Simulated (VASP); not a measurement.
# Li (P6_3/mmc) in VASP: a series of runs, part 2 of 2

VASP 6.6.1.

### Step 5. Relaxation of cell and atoms, PBE+D3(BJ)

This run uses another cell than the first one, of 27.76 Å³/atom, 1.513 times its volume.

Input file INCAR:

```
SYSTEM = Li
PREC = Accurate ; ENCUT = 600
EDIFF = 1E-6 ; ISMEAR = 0
SIGMA = 0.1 ; LREAL = .False.
LASPH = .True. ; NELM = 60
ALGO = Normal ; ISIF = 3
LWAVE = .False. ; LCHARG = .False.
GGA = PE ; IVDW = 12
IBRION = 2 ; NSW = 80
EDIFFG = -0.01
```

Input file KPOINTS:

```
regular mesh
0
Gamma
  12 12 4
  0 0 0
```

Input file POSCAR:

```
Li
1.0
    3.4007348072      0.0000000000      0.0000000000
   -1.7003674036      2.9451227346      0.0000000000
    0.0000000000      0.0000000000     11.0885961787
Li
4
Direct
    0.0000000000      0.0000000000      0.0000000000
    0.3333333333      0.6666666667      0.7500000000
    0.0000000000      0.0000000000      0.5000000000
    0.6666666667      0.3333333333      0.2500000000
```

Potentials or basis: VASP PAW PBE potentials, release 64 (Li_sv).

Run with:

```sh
> cat potpaw_PBE.64/Li_sv/POTCAR > POTCAR
> mpirun -np 1 vasp_std > vasp.out
```

OUTCAR:

```text
SYSTEM = Li
   PREC = Accurate
   ENCUT = 600
   EDIFF = 1E-6
   ISMEAR = 0
   LREAL = .False.
   LASPH = .True.
   NELM = 60
   ISIF = 3
   GGA = PE
   IVDW = 12
   IBRION = 2
   NSW = 80
   EDIFFG = -0.01
 IVDW          = 12

 ion  position               nearest neighbor table
   1  0.000  0.000  0.000-
   2  0.333  0.667  0.750-
   3  0.000  0.000  0.500-
   4  0.667  0.333  0.250-

  LATTYP: Found a hexagonal cell.
 ALAT       =     3.4007348072
 C/A-ratio  =     3.2606471270

  Lattice vectors:

 A1 = (   3.4007348072,   0.0000000000,   0.0000000000)
 A2 = (  -1.7003674036,   2.9451227346,   0.0000000000)
 A3 = (   0.0000000000,   0.0000000000,  11.0885961787)

Analysis of symmetry for initial positions (statically):
=====================================================================
 Subroutine PRICEL returns:
 Original cell was already a primitive cell.

 Routine SETGRP: Setting up the symmetry group for a
 hexagonal supercell.

 Subroutine GETGRP returns: Found 24 space group operations
 (whereof 12 operations were pure point group operations)
 out of a pool of 24 trial point group operations.

The static configuration has the point symmetry D_3d.
 The point group associated with its full space group is D_6h.

Analysis of symmetry for dynamics (positions and initial velocities):
=====================================================================
 Subroutine PRICEL returns:
 Original cell was already a primitive cell.

 Routine SETGRP: Setting up the symmetry group for a
 hexagonal supercell.

 Subroutine GETGRP returns: Found 24 space group operations
 (whereof 12 operations were pure point group operations)
 out of a pool of 24 trial point group operations.

The dynamic configuration has the point symmetry D_3d.
 The point group associated with its full space group is D_6h.

 Subroutine INISYM returns: Found 24 space group operations
 (whereof 12 operations are pure point group operations),
 and found     1 'primitive' translations

----------------------------------------------------------------------------------------

                                     Primitive cell

  volume of cell :     111.0587

  direct lattice vectors                    reciprocal lattice vectors
     3.400734807  0.000000000  0.000000000     0.294054096  0.169772212  0.000000000
    -1.700367404  2.945122735  0.000000000     0.000000000  0.339544423  0.000000000
     0.000000000  0.000000000 11.088596179     0.000000000  0.000000000  0.090182741

  length of vectors
     3.400734807  3.400734807 11.088596179     0.339544423  0.339544423  0.090182741

  position of ions in fractional coordinates (direct lattice)
     0.000000000  0.000000000  0.000000000
     0.333333333  0.666666667  0.750000000
     0.000000000  0.000000000  0.500000000
     0.666666667  0.333333333  0.250000000

  ion indices of the primitive-cell ions
   primitive index   ion index
                 1           1
                 2           2
                 3           3
                 4           4

----------------------------------------------------------------------------------------

 KPOINTS: regular mesh

Automatic generation of k-mesh.
 Grid dimensions read from file:
 generate k-points for:   12   12    4

 Generating k-lattice:

  Cartesian coordinates                     Fractional coordinates (reciprocal lattice)
     0.024504508  0.014147684  0.000000000     0.083333333  0.000000000  0.000000000
     0.000000000  0.028295369  0.000000000     0.000000000  0.083333333  0.000000000
     0.000000000  0.000000000  0.022545685     0.000000000  0.000000000  0.250000000

  Length of vectors
     0.028295369  0.028295369  0.022545685

  Shift w.r.t. Gamma in fractional coordinates (k-lattice)
     0.000000000  0.000000000  0.000000000

 Subroutine IBZKPT returns following result:
 ===========================================

 Found     57 irreducible k-points:

 Following reciprocal coordinates:
            Coordinates               Weight
  0.000000  0.000000  0.000000      1.000000
  0.083333  0.000000  0.000000      6.000000
  0.166667 -0.000000  0.000000      6.000000
  0.250000 -0.000000  0.000000      6.000000
  0.333333  0.000000  0.000000      6.000000
  0.416667  0.000000  0.000000      6.000000
[... 16 lines left out ...]
  0.250000 -0.000000  0.250000     12.000000
  0.333333  0.000000  0.250000     12.000000
 [... further k-points ...]
   k-points           NKPTS =     57   k-points in BZ     NKDIM =     57   number of bands    NBANDS=     10
   number of dos      NEDOS =    301   number of ions     NIONS =      4
   total plane-waves  NPLWV =  70560
   dimension x,y,z NGX =    28 NGY =   28 NGZ =   90
   dimension x,y,z NGXF=    56 NGYF=   56 NGZF=  180
   ions per type =               4
   NGX,Y,Z   is equivalent  to a cutoff of  13.69, 13.69, 13.49 a.u.
   NGXF,Y,Z  is equivalent  to a cutoff of  27.38, 27.38, 26.99 a.u.
 SYSTEM =  Li
   PREC   = accura    normal or accurate (medium, high low for compatibility)
   ISTART =      0    job   : 0-new  1-cont  2-samecut
   ICHARG =      2    charge: 1-file 2-atom 10-const
   ISPIN  =      1    spin polarized calculation?
   LNONCOLLINEAR =      F non collinear calculations
   LSORBIT =      F    spin-orbit coupling
   LASPH  =      T    aspherical Exc in radial PAW
   ENCUT  =  600.0 eV  44.10 Ry    6.64 a.u.   6.79  6.79 22.15*2*pi/ulx,y,z
   NELM   =     60;   NELMIN=  2; NELMDL= -5     # of ELM steps
   EDIFF  = 0.1E-05   stopping-criterion for ELM
   LREAL  =      F    real-space projection
   EDIFFG = -.1E-01   stopping-criterion for IOM
   NSW    =     80    number of steps for IOM
   IBRION =      2    ionic relax: 0-MD 1-quasi-New 2-CG
   NFREE  =      1    steps in history (QN), initial steepest desc. (CG)
   ISIF   =      3    stress and relaxation
   ISYM   =      2    0-nonsym 1-usesym 2-fastsym
   POTIM  = 0.5000    time-step for ionic-motion
   TEBEG  =    0.0;   TEEND  =   0.0 temperature during run
   PSTRESS=    0.0 pullay stress
   NELECT =      12.0000    total number of electrons
   NUPDOWN=      -1.0000    fix difference up-down
   EMIN   =  10.00;   EMAX   =-10.00  energy-range for DOS
   EFERMI =   0.00;   METHOD = LEGACY
   ISMEAR =     0;   SIGMA  =   0.10  broadening in eV -4-tet -1-fermi 0-gaus
   EFERMI_NEDOS =   21; number of points for ismear=-14 and -15
   IALGO  =     38    algorithm
   IMIX   =      4    mixing-type and parameters
     AMIX     =   0.40;   BMIX     =  1.00
     AMIX_MAG =   1.60;   BMIX_MAG =  1.00
  volume/ion in A,a.u.               =      27.76       187.37
  Fermi-wavevector in a.u.,A,eV,Ry     =   0.779742  1.473499  8.272312  0.607998
  Thomas-Fermi vector in A             =   1.882909
   LORBIT       =      0    0 simple, 1 ext, 2 COOP (PROOUT), +10 PAW based schemes
   GGA     = PE    functional components
   LHFCALC =     F    Hartree Fock is set to
   AEXX    =    0.0000 exact exchange contribution
   IVDW    =    12    specifies the selected vdW correction
   LEPSILON=     F    determine dielectric tensor
   LRPA    =     F    only Hartree local field effects (RPA)
 conjugate gradient relaxation of ions
 non-spin polarized calculation
 Gauss-broadening in eV      SIGMA  =   0.10
  energy-cutoff  :      600.00
  volume of cell :      111.06
 maximum number of plane-waves:      3726
 NGX is ok and might be reduce to    28
   NGX = 13   NGY = 13   NGZ = 45

--------------------------------------- Ionic step        1  -------------------------------------------

 number of electron      12.0000000 magnetization

 Free energy of the ion-electron system (eV)
  ---------------------------------------------------
  ext. energy  EPLUGINS =         0.00000000
  ---------------------------------------------------
  free energy    TOTEN  =        -7.33479296 eV

  energy without entropy =       -7.32616699  energy(sigma->0) =       -7.33047998

 E-fermi :  -0.1686     XC(G=0):  -6.3226

 val. band max:       -0.2039834311   @ k =   0.2500  -0.0000   0.5000
 cond. band min:      -0.1430735229   @ k =   0.4167   0.0833   0.5000
 fundamental gap:      0.0609099082
 Fermi energy:        -0.1685749304

 k-point     1 :       0.0000    0.0000    0.0000
  band No.  band energies     occupation
      1     -47.2362      2.00000
      2     -47.2343      2.00000
      3     -47.2332      2.00000
      4     -47.2311      2.00000
      5      -3.2751      2.00000
      6      -2.2939      2.00000
      7      -2.2931      2.00000
      8      -0.0368      0.06244
      9       1.9049      0.00000
     10       6.2618      0.00000
[... 590 lines left out ...]
  energy  without entropy=       -8.3776544386  energy(sigma->0) =       -8.38159641

--------------------------------------- Ionic step        8  -------------------------------------------

 number of electron      12.0000006 magnetization

 Free energy of the ion-electron system (eV)
  ---------------------------------------------------
  ext. energy  EPLUGINS =         0.00000000
  ---------------------------------------------------
  free energy    TOTEN  =        -7.62970681 eV

  energy without entropy =       -7.62192463  energy(sigma->0) =       -7.62581572

 E-fermi :   0.9087     XC(G=0):  -7.3205

 val. band max:        0.8944978512   @ k =   0.4167   0.0833   0.5000
 cond. band min:       0.9143904489   @ k =   0.3333   0.0000   0.2500
 fundamental gap:      0.0198925977
 Fermi energy:         0.9087029586

 k-point     1 :       0.0000    0.0000    0.0000
  band No.  band energies     occupation
      1     -45.3884      2.00000
      2     -45.3743      2.00000
      3     -45.3736      2.00000
      4     -45.3595      2.00000
      5      -2.7648      2.00000
      6      -1.5917      2.00000
      7      -1.5903      2.00000
      8       0.9376      0.68281
      9       4.3149      0.00000
     10       9.7143      0.00000
[... 334 lines left out ...]
  FREE ENERGIE OF THE ION-ELECTRON SYSTEM (eV)
  ---------------------------------------------------
  free  energy   TOTEN  =        -8.3856619423 eV

  energy  without entropy=       -8.3778797670  energy(sigma->0) =       -8.38177085

 reached required accuracy - stopping structural energy minimisation
```

CONTCAR:

```text
Li
   1.00000000000000
     2.9580069426383857    0.0000000000000000    0.0000000000000000
    -1.4790034713191929    2.5617091569142789    0.0000000000000000
     0.0000000000000000    0.0000000000000000    9.5753136715978844
  Li
     4
Direct
     1.0000000000000000    0.0000000000000000    0.0000000000000000
     0.3333333332999970    0.6666666667000030    0.7500000000000000
     1.0000000000000000    0.0000000000000000    0.5000000000000000
     0.6666666667000030    0.3333333332999970    0.2500000000000000

  0.00000000E+00  0.00000000E+00  0.00000000E+00
  0.00000000E+00  0.00000000E+00  0.00000000E+00
  0.00000000E+00  0.00000000E+00  0.00000000E+00
  0.00000000E+00  0.00000000E+00  0.00000000E+00
```

Wall time 6.8 min (1 thread of Oxide Virtual Turin-like, shared host); peak memory 0.25 GiB.

Results:

| Item | Value |
| --- | --- |
| Free energy | -8.3857 eV |
| Relaxed volume | 18.14 Å³/atom |
| Relaxed cell | a = 2.958 Å, b = 2.958 Å, c = 9.575 Å, α = 90.00°, β = 90.00°, γ = 120.00° |
| Space group after relaxing (to 0.05 Å) | P6_3/mmc (No. 194) |
| Energy gained by relaxing | 138.6 meV/atom |
| Ionic steps | 8 |
| Pressure after relaxing | 0.0 GPa |
| Band gap on the k mesh | zero (band 6 reaches 2.57 eV, above the bottom of band 7 at -1.59 eV) |
| Dispersion energy per atom | -0.189 eV |

Stress tensor (GPa, compression positive):
```
 0.04  0.00  0.00
 0.00  0.04  0.00
 0.00  0.00 -0.05
```

The path:
```
step  energy change (eV)  largest force (eV/Å)  pressure (GPa)  volume (Å³)
   1              0.0000                0.0000           -3.37       111.06
   2             -0.1862                0.0000           -3.14       101.93
   3             -0.5385                0.0000           -0.97        77.56
   4             -0.5521                0.0000            0.40        70.94
   5             -0.5542                0.0000           -0.01        72.70
   6             -0.5540                0.0000            0.13        72.04
   7             -0.5542                0.0000            0.07        72.31
   8             -0.5544                0.0000            0.01        72.56
```

Final structure:
```xyz
4
Lattice="2.9580 0.0000 0.0000 -1.4790 2.5617 0.0000 0.0000 0.0000 9.5753" Properties=species:S:1:pos:R:3 pbc="T T T"
Li    2.9580    0.0000    0.0000
Li    0.0000    1.7078    7.1815
Li    2.9580    0.0000    4.7877
Li    1.4790    0.8539    2.3938
```

Levels at points of the mesh, in eV from the Fermi level:
```csv
k point,band 2,band 3,band 4,band 5,band 6,band 7,band 8,band 9,band 10
"(0.00, 0.00, 0.00)",-46.28,-46.28,-46.27,-3.67,-2.50,-2.50,0.03,3.41,8.81
"(0.50, 0.00, 0.00)",-46.27,-46.26,-46.26,-0.07,0.55,0.73,1.40,3.74,3.78
"(0.00, 0.00, 0.50)",-46.29,-46.27,-46.27,-3.38,-3.38,-1.10,-1.10,5.27,5.27
"(0.50, 0.00, 0.50)",-46.27,-46.26,-46.26,0.13,0.13,1.16,1.16,4.05,4.05
```

Caveat: the cutoff is under 1.25 times the usual one of these potentials, so pressure, stress and relaxed cells hold a basis-set (Pulay) error; the volume moved by over 15 % at a fixed basis, so the end points are rough; pairwise dispersion overbinds metals, which lowers pressure and volume.

### Step 6. Relaxation of cell and atoms, PBE+D3(BJ)

Input file INCAR:

```
SYSTEM = Li
ALGO = Fast ; EDIFF = 1E-6
EDIFFG = -0.01 ; ENCUT = 600
GGA = PE ; IBRION = 2
ISIF = 3 ; ISMEAR = 0
IVDW = 12 ; LASPH = .TRUE.
LCHARG = .FALSE. ; LREAL = .FALSE.
LWAVE = .FALSE. ; NELM = 60
NSW = 80 ; PREC = Accurate
SIGMA = 0.1
```

Input file KPOINTS:

```
k-points
0
G
  18 18 6
  0 0 0
```

Input file POSCAR:

```
Li
1.0
    2.9714704388      0.0000000000      0.0000000000
   -1.4857352194      2.5733688866      0.0000000000
    0.0000000000      0.0000000000      9.5995550461
Li
4
Direct
    0.0000000000      0.0000000000      0.0000000000
    0.3333333333      0.6666666667      0.7500000000
    0.0000000000      0.0000000000      0.5000000000
    0.6666666667      0.3333333333      0.2500000000
```

Potentials or basis: VASP PAW PBE potentials, release 64 (Li_sv).

Run with:

```sh
> cat potpaw_PBE.64/Li_sv/POTCAR > POTCAR
> mpirun -np 1 vasp_std > vasp.out
```

Wall time 10 min (1 thread of Oxide Virtual Turin-like, shared host); peak memory 0.24 GiB.

It converged, with:

- Free energy: -8.3422 eV
- Relaxed volume: 18.06 Å³/atom
- Relaxed cell: a = 2.943 Å, b = 2.943 Å, c = 9.633 Å, α = 90.00°, β = 90.00°, γ = 120.00°
- Space group after relaxing (to 0.05 Å): P6_3/mmc (No. 194)
- Energy gained by relaxing: 0.4 meV/atom
- Ionic steps: 5
- Pressure after relaxing: 0.0 GPa
- Band gap on the k mesh: zero (band 6 reaches 2.62 eV, above the bottom of band 7 at -1.59 eV)
- Dispersion energy per atom: -0.190 eV

Step by step:
```csv
step,energy change (eV),largest force (eV/Å),pressure (GPa),volume (Å³)
1,0.0000,0.0000,-0.15,73.40
2,-0.0005,0.0000,-0.16,73.22
3,-0.0013,0.0000,-0.05,72.65
4,-0.0010,0.0000,0.19,71.53
5,-0.0015,0.0000,0.03,72.24
```

Final structure:
```cif
data_structure
_symmetry_space_group_name_H-M 'P 1'
_symmetry_Int_Tables_number 1
_cell_length_a 2.9427
_cell_length_b 2.9427
_cell_length_c 9.6327
_cell_angle_alpha 90.000
_cell_angle_beta 90.000
_cell_angle_gamma 120.000
_cell_volume 72.24
loop_
_atom_site_label
_atom_site_type_symbol
_atom_site_fract_x
_atom_site_fract_y
_atom_site_fract_z
_atom_site_occupancy
Li1 Li 0.00000 0.00000 0.00000 1
Li2 Li 0.33333 0.66667 0.75000 1
Li3 Li 0.00000 0.00000 0.50000 1
Li4 Li 0.66667 0.33333 0.25000 1
```

Levels at points of the mesh, in eV from the Fermi level:
```
           k point  band 4  band 5  band 6  band 7  band 8  band 9
(0.00, 0.00, 0.00)  -46.30   -3.69   -2.54   -2.54   -0.07    3.32
(0.50, 0.00, 0.00)  -46.29   -0.08    0.55    0.71    1.39    3.76
(0.00, 0.00, 0.50)  -46.30   -3.41   -3.41   -1.17   -1.17    5.14
(0.50, 0.00, 0.50)  -46.29    0.12    0.12    1.16    1.16    4.05
```

Caveat: the cutoff is under 1.25 times the usual one of these potentials, so pressure, stress and relaxed cells hold a basis-set (Pulay) error; pairwise dispersion overbinds metals, which lowers pressure and volume.

### Step 7. Summary

| task | level | cell | k mesh | cutoff (eV) | smearing | gap on the mesh (eV) | pressure (GPa) | relaxed volume (Å³/atom) |
| --- | --- | --- | --- | --- | --- | --- | --- | --- |
| single point | PBE+D3(BJ) | a = 2.971, b = 2.971, c = 9.600 Å, angles 90.0, 90.0, 120.0°, 4 atoms | 12 × 12 × 4 | 520 | gaussian 0.1 eV | none | - | - |
| single point | r2SCAN+D3(BJ) | a = 2.971, b = 2.971, c = 9.600 Å, angles 90.0, 90.0, 120.0°, 4 atoms | 12 × 12 × 4 | 520 | tetrahedron | none | - | - |
| single point | PBE+D3(BJ) | a = 2.951, b = 2.951, c = 9.683 Å, angles 90.0, 90.0, 120.0°, 4 atoms | 18 × 18 × 6 | 520 | gaussian 0.1 eV | none | - | - |
| relaxation of cell and atoms | PBE+D3(BJ) | relaxed from a = 3.401, b = 3.401, c = 11.089 Å, angles 90.0, 90.0, 120.0°, 4 atoms | 12 × 12 × 4 | 600 | gaussian 0.1 eV | none | 0.0 | 18.14 |
| relaxation of cell and atoms | PBE+D3(BJ) | relaxed from a = 2.971, b = 2.971, c = 9.600 Å, angles 90.0, 90.0, 120.0°, 4 atoms | 18 × 18 × 6 | 600 | gaussian 0.1 eV | none | 0.0 | 18.06 |

Alike in all rows: potentials or basis VASP PAW PBE potentials, release 64 (Li_sv); no spin polarisation.

Caveats: the cutoff is under 1.25 times the usual one of these potentials, so pressure, stress and relaxed cells hold a basis-set (Pulay) error; pairwise dispersion overbinds metals, which lowers pressure and volume; the PAW data sets were made with another functional, which shifts forces and pressure a little (some runs); the volume moved by over 15 % at a fixed basis, so the end points are rough (some runs).

Absolute energies hang on the potentials; compare differences alone.
